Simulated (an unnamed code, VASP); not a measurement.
**LiSn2: VASP beside the unnamed code**

File INCAR:

```
PREC = Accurate
ENCUT = 600
EDIFF = 1E-6
ISMEAR = 0
SIGMA = 0.1
LREAL = False
LASPH = True
NELM = 80
ALGO = Normal
ISIF = 3
LWAVE = False
LCHARG = False
GGA = PE
IBRION = 2
NSW = 90
EDIFFG = -0.04
```

Contents of KPOINTS:

```
regular mesh
0
Gamma
  4 4 4
```

POSCAR

```
LiSn2
1.0
    0.0000000000      4.0023392084      4.0023392084
    4.0023392084      0.0000000000      4.0023392084
    4.0023392084      4.0023392084      0.0000000000
Li Sn
2 4
Direct
    0.0000000000      0.0000000000      0.0000000000
    0.2500000000      0.2500000000      0.2500000000
    0.6250000000      0.6250000000      0.6250000000
    0.1250000000      0.6250000000      0.6250000000
    0.6250000000      0.6250000000      0.1250000000
    0.6250000000      0.1250000000      0.6250000000
```

Input for the unnamed code:

```yaml
crystal:
  lattice:
    - [0.0, 4.0023392084, 4.0023392084]
    - [4.0023392084, 0.0, 4.0023392084]
    - [4.0023392084, 4.0023392084, 0.0]
  atoms:
    - { symbol: Li, position: [0.0, 0.0, 0.0] }
    - { symbol: Li, position: [0.25, 0.25, 0.25] }
    - { symbol: Sn, position: [0.625, 0.625, 0.625] }
    - { symbol: Sn, position: [0.125, 0.625, 0.625] }
    - { symbol: Sn, position: [0.625, 0.625, 0.125] }
    - { symbol: Sn, position: [0.625, 0.125, 0.625] }
basis:
  ecutwfc: 420
kpoints:
  mp_grid: { grid: [4, 4, 4] }
hamiltonian:
  xc: pbe
scf:
  occupations: { method: gaussian, width: 0.1 }
  lower_state_search: "off"
output:
  forces: true
  stress: true
  eigenvalues: true
relax:
  adjacent_minimum: "off"
  f_tol: 0.04
  max_steps: 70
  cell: { stress_tol: 0.4 }
```

Alike in both runs: task relaxation of cell and atoms; functional PBE; k mesh 4 × 4 × 4; occupations gaussian, width 0.1 eV; no spin polarisation.

```csv
,VASP,unnamed code
version,VASP 6.6.1,unnamed code
potentials or method,"VASP PAW PBE potentials, release 64 (Li_sv, Sn_d), cutoff 600 eV","scalar-relativistic, plane waves, PAW"
valence electrons in the cell,62,62
```

|  | VASP | unnamed code | unnamed code less VASP |
| --- | --- | --- | --- |
| gap on the k mesh at the Fermi level, each at its own relaxed structure (eV) | none | none | - |
| relaxed volume (Å³/atom) | 28.26 | 28.65 | +0.388 |
| relaxed length of the cell vector where the two differ most in proportion (Å) | 6.213 | 6.241 | +0.0283 |

A gap of «none» marks a metal or a gap that the smearing closes.

Noted on VASP's run: the cutoff is under 1.25 times that of the potentials, so the pressure is a little rough; the volume moved by over 15 %.

Cost of the runs:

|  | VASP | unnamed code |
| --- | --- | --- |
| wall time | not given | 14 s |
| run on | 1 core | 1 thread |
| processor | Intel Xeon Platinum 8259CL (Skylake/Cascade Lake) | Arm Neoverse V2 |
| launch command | `mpirun -np 1 vasp_std > vasp.out` | `dft run input.yaml --threads 1 --pin off --max-ram 2560MiB --backend cpu --events-out ev --progress --plain --runs-dir out` |

Each time is that of a single run on a shared host, so it is rough. The unnamed code's time covers its whole relaxation, of 5 steps. The unnamed code was a development build.
